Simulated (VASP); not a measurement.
Write the native input for VASP 6.6.1 that does the following.

- Task: relaxation of cell and atoms
- Functional: PBE
- Potentials or basis: VASP PAW PBE potentials, release 64 (Bi_d, Te)
- Cutoff: 600 eV
- k mesh: 3 × 3 × 2
- Occupations: gaussian, width 0.2 eV
- Spin: no spin polarisation
- Dipole correction: no
- Further INCAR settings: ALGO = Normal; EDIFF = 1e-06; IBRION = 2; EDIFFG = -0.08; NSW = 36; ISIF = 3

The structure of Bi2Te5 lies in POSCAR:

```
Bi2Te5
1.0
    6.4871207300      0.0000000000      0.0000000000
   -3.2435603600      5.6180113500      0.0000000000
    0.0000000000      0.0000000000      7.7847949800
Bi Te
2 5
Direct
    0.3333333300      0.6666666700      0.5000000000
    0.6666666700      0.3333333300      0.5000000000
    0.4455389100      0.0000000000      0.0000000000
    0.0000000000      0.4455389100      0.0000000000
    0.5544610900      0.5544610900      0.0000000000
    0.0000000000      0.0000000000      0.6944679300
    0.0000000000      0.0000000000      0.3055320700
```

The cell was generated, and may not be a known phase.

The input as run:

INCAR

```
ALGO = Normal ; EDIFF = 1E-6
EDIFFG = -0.08 ; ENCUT = 600
GGA = PE ; IBRION = 2
ISIF = 3 ; ISMEAR = 0
LASPH = T ; LCHARG = F
LREAL = F ; LWAVE = F
NELM = 60 ; NSW = 36
PREC = Accurate ; SIGMA = 0.2
```

KPOINTS

```
k-points
0
Gamma
  3 3 2
```

Potentials or basis: VASP PAW PBE potentials, release 64 (Bi_d, Te).

Command:

```bash
$ cat potpaw_PBE.64/Bi_d/POTCAR potpaw_PBE.64/Te/POTCAR > POTCAR
$ mpirun -np 1 vasp_std > vasp.out
```

Results of the run:

The relaxed volume is 33.45 Å³/atom, the relaxed cell is a = 5.601 Å, b = 5.601 Å, c = 8.619 Å, α = 90.00°, β = 90.00°, γ = 120.00° and the space group after relaxing (to 0.1 Å) is P-62m (No. 189). The energy gained by relaxing is 348.3 meV/atom, the ionic steps are 21 and the pressure after relaxing is -0.1 GPa. The largest force after relaxing is 0.043 eV/Å and the band gap on the k mesh is zero (bands 30 and 31 overlap by 1.39 eV).

Caveat: the k points lie up to 0.43 Å⁻¹ apart in the final cell, too coarse for converged energies and pressures of a metal; the volume moved by over 15 % at a fixed basis, so the end points are rough; spin-orbit coupling is left out, which moves the levels of the heavy elements; the relaxation stopped at a loose force limit of 0.08 eV/Å, so its end isn't a converged minimum.

It took 33 min on 1 thread of Intel(R) Xeon(R) Platinum 8259CL CPU @ 2.50GHz (Skylake/Cascade Lake), with other jobs on the host, peak memory 0.51 GiB.
